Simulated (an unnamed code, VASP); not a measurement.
# CdS: VASP beside the unnamed code

The input POSCAR:

```
CdS
1.0
    4.2035791552      0.0000000000      0.0000000000
   -2.1017895776      3.6404063352      0.0000000000
    0.0000000000      0.0000000000      5.7257285545
Cd S
1 1
Direct
    0.0000000000      0.0000000000      0.4426919200
    0.6666666667      0.3333333333      0.4343080800
```

INCAR.step1

```
SYSTEM = CdS
  PREC = Accurate
  ENCUT = 470
  EDIFF = 1E-5
  ISMEAR = -1
  SIGMA = 0.05
  LREAL = .False.
  LASPH = .True.
  NELM = 120
  ALGO = Normal
  ISIF = 2
  LWAVE = .True.
  LCHARG = .False.
  NBANDS = 20
  GGA = PE
  GGA_COMPAT = .False.
```

Contents of INCAR.step2:

```
SYSTEM = CdS
  PREC = Accurate
  ENCUT = 470
  EDIFF = 1E-6
  ISMEAR = -1
  SIGMA = 0.05
  LREAL = .False.
  LASPH = .True.
  NELM = 120
  ALGO = Normal
  ISIF = 2
  LWAVE = .False.
  LCHARG = .False.
  GGA = PE
  LHFCALC = .True.
  HFSCREEN = 0.2079
  PRECFOCK = Normal
  NBANDS = 20
  ISTART = 1
  GGA_COMPAT = .False.
```

File KPOINTS:

```
Automatic mesh
0
Gamma
  4 4 4
  0 0 0
```

File input:

```
crystal:
  lattice:
    - [4.2035791552, 0.0, 0.0]
    - [-2.1017895776, 3.6404063352, 0.0]
    - [0.0, 0.0, 5.7257285545]
  atoms:
    - { symbol: Cd, position: [0.0, 0.0, 0.44269192] }
    - { symbol: S, position: [0.6666666667, 0.3333333333, 0.43430808] }
hamiltonian:
  xc: hse06
  pseudopotentials: { kind: paw }
kpoints:
  mp_grid: { grid: [4, 4, 4] }
scf:
  occupations: { method: fermi_dirac, width: 0.05 }
output:
  forces: true
  stress: true
  eigenvalues: true
```

Alike in both runs: task single point; functional HSE06; k mesh 4 × 4 × 4; occupations fermi-dirac, width 0.05 eV; no spin polarisation.

```csv
,VASP,unnamed code
version,VASP 6.6.1,unnamed code
potentials or method,"VASP PAW PBE potentials, release 64 (Cd_sv_GW, S)",unnamed-code PAW
plane-wave cutoff (eV),470,420
valence electrons in the cell,26,26
```

The unnamed code gave:

```
gap on the k mesh at the Fermi level (eV) : 2.57
least direct gap on the mesh (eV)         : 2.57
rms of the force components (eV/Å)        : 0.004
```

**Question.** Which values does VASP return?

**Answer.** gap on the k mesh at the Fermi level (eV): 2.56; least direct gap on the mesh (eV): 2.57; rms of the force components (eV/Å): 0.004.

Atom by atom the forces differ by 0.000 eV/Å (rms over components). The functional is the same, so the differences come from potentials, cutoffs and numerics.

The k mesh is coarse, so the values compare programs but aren't converged.

How long it took:

|  | VASP | unnamed code |
| --- | --- | --- |
| wall time | not given | 10 s |
| run on | 1 core | 2 threads |
| processor | Intel Xeon Platinum 8488C (Sapphire Rapids) | AMD EPYC 7R13 (Zen 3) |
| GPUs | none | 1 NVIDIA H100 GPU |
| launch command | `mpirun -np 1 vasp_std > vasp.out` | not recorded |

Each time is that of a single run on a host shared with other jobs, which can slow it. A run may also have computed things that aren't shown. The unnamed code was a development build. These times show the scale of the cost.
